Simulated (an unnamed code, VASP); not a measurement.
# Two plane-wave programs on Sr

The input POSCAR:

```
Sr
1.0
    4.4177502262      0.0000000000      0.0000000000
   -2.2088751131      3.8258839234      0.0000000000
    0.0000000000      0.0000000000      6.8737500000
Sr
2
Direct
    0.3333333333      0.6666666667      0.2500000000
    0.6666666667      0.3333333333      0.7500000000
```

File INCAR.step1:

```
ALGO = Normal ; EDIFF = 1E-4
ENCUT = 520 ; GGA = PE
ISMEAR = 0 ; LASPH = True
LCHARG = False ; LREAL = False
LWAVE = True ; NBANDS = 17
NELM = 100 ; PREC = Accurate
SIGMA = 0.15
```

Contents of INCAR.step2:

```
ALGO = Normal ; EDIFF = 1E-6
ENCUT = 520 ; ISIF = 2
ISMEAR = 0 ; ISTART = 1
LASPH = True ; LCHARG = True
LELF = True ; LMIXTAU = True
LREAL = False ; LVHAR = True
LWAVE = False ; METAGGA = R2SCAN
NBANDS = 17 ; NELM = 100
PREC = Accurate ; SIGMA = 0.15
```

The input KPOINTS:

```
k-points
0
Gamma
  12 12 8
```

Input for the unnamed code:

```yaml
crystal:
  lattice:
    - [4.4177502262, 0.0, 0.0]
    - [-2.2088751131, 3.8258839234, 0.0]
    - [0.0, 0.0, 6.87375]
  atoms:
    - { symbol: Sr, position: [0.3333333333, 0.6666666667, 0.25] }
    - { symbol: Sr, position: [0.6666666667, 0.3333333333, 0.75] }
basis:
  ecutwfc: 500
kpoints:
  mp_grid: { grid: [12, 12, 8] }
hamiltonian:
  xc: r2scan
scf:
  occupations: { method: gaussian, width: 0.15 }
output:
  forces: true
  stress: true
  eigenvalues: true
```

Change from the starting cell: strain +0.025 along x and y, -0.025 along z, atoms carried along.

Alike in both runs: task single point; functional r2SCAN; k mesh 12 × 12 × 8; occupations gaussian, width 0.15 eV; no spin polarisation.

```csv
,VASP,unnamed code
version,VASP 6.6.1,unnamed code
potentials or method,"VASP PAW PBE potentials, release 64 (Sr_sv)","scalar-relativistic, plane waves, PAW"
plane-wave cutoff (eV),520,500
valence electrons in the cell,20,20
```

```csv
,VASP,unnamed code,unnamed code less VASP
gap on the k mesh at the Fermi level (eV),none,none,-
pressure (GPa),-0.1,-0.1,-0.02
"traceless stress, the component that is largest in VASP (GPa)",0.71,0.71,-0.002
```

VASP's potentials were made for PBE, not for r2SCAN. A gap of «none» marks a metal or a gap that the smearing closes. The functional is the same, so the differences come from potentials, cutoffs and numerics.

Run times:

- unnamed code: 27 s of wall time on 1 thread of an Arm Neoverse V1, started by `dft run input.yaml --threads 1 --pin off --max-ram 2560MiB --backend cpu --events-out ev --progress --plain --runs-dir out`.

Each run was timed once on a host shared with other jobs, which can slow it. A run may also have computed things that aren't shown. The unnamed code was a development build.
